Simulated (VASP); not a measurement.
Runs of VASP 6.6.1 on MoS2. The structure is that of space group P-6m2 (No. 187), or close to it. The cells are those of the table. 

```csv
level,cell,smearing,gap on the mesh (eV),largest force (eV/Å)
PBE,"a = 3.184, b = 3.184, c = 30.573 Å, angles 90.0, 90.0, 120.0°, 3 atoms",fermi-dirac 0.02 eV,1.61,0.19
PBE,"a = 3.248, b = 3.248, c = 30.573 Å, angles 90.0, 90.0, 120.0°, 3 atoms",fermi-dirac 0.02 eV,1.16,0.17
PBE,"a = 3.120, b = 3.120, c = 30.573 Å, angles 90.0, 90.0, 120.0°, 3 atoms",fermi-dirac 0.02 eV,1.89,(b)
r2SCAN,"a = 3.248, b = 3.248, c = 30.573 Å, angles 90.0, 90.0, 120.0°, 3 atoms",gaussian 0.01 eV,1.22,-
r2SCAN,"a = 3.184, b = 3.184, c = 30.573 Å, angles 90.0, 90.0, 120.0°, 3 atoms",gaussian 0.01 eV,(a),-
r2SCAN,"a = 3.120, b = 3.120, c = 30.573 Å, angles 90.0, 90.0, 120.0°, 3 atoms",gaussian 0.01 eV,2.02,0.01
PBE,"a = 3.152, b = 3.176, c = 30.573 Å, angles 90.0, 90.0, 119.8°, 3 atoms",fermi-dirac 0.02 eV,1.72,0.19
```

Alike in all rows: task single point; potentials or basis VASP PAW PBE potentials, release 64 (Mo_sv, S); no spin polarisation; k mesh 12 × 12 × 1; cutoff (eV) 520.

Problem. Fill in the values left out.

Solution. (a) 1.69; (b) 0.21.

Caveats: the PAW data sets were made with another functional, which shifts forces and pressure a little (some runs).

A k mesh can miss the band edges, and the runs leave out spin-orbit coupling on Mo.

Wall-clock times with 3 atoms in the input: PBE single point (4 runs), 1.8 to 4.4 min each; r2SCAN single point (3 runs), 9 to 9.8 min each. They ran on one MPI rank of Intel Xeon Platinum 8488C (Sapphire Rapids). Launch command: `mpirun -np 1 vasp_std > vasp.out`. The times give a sense of scale, and aren't a controlled comparison. The hosts were shared, so the times are rough.
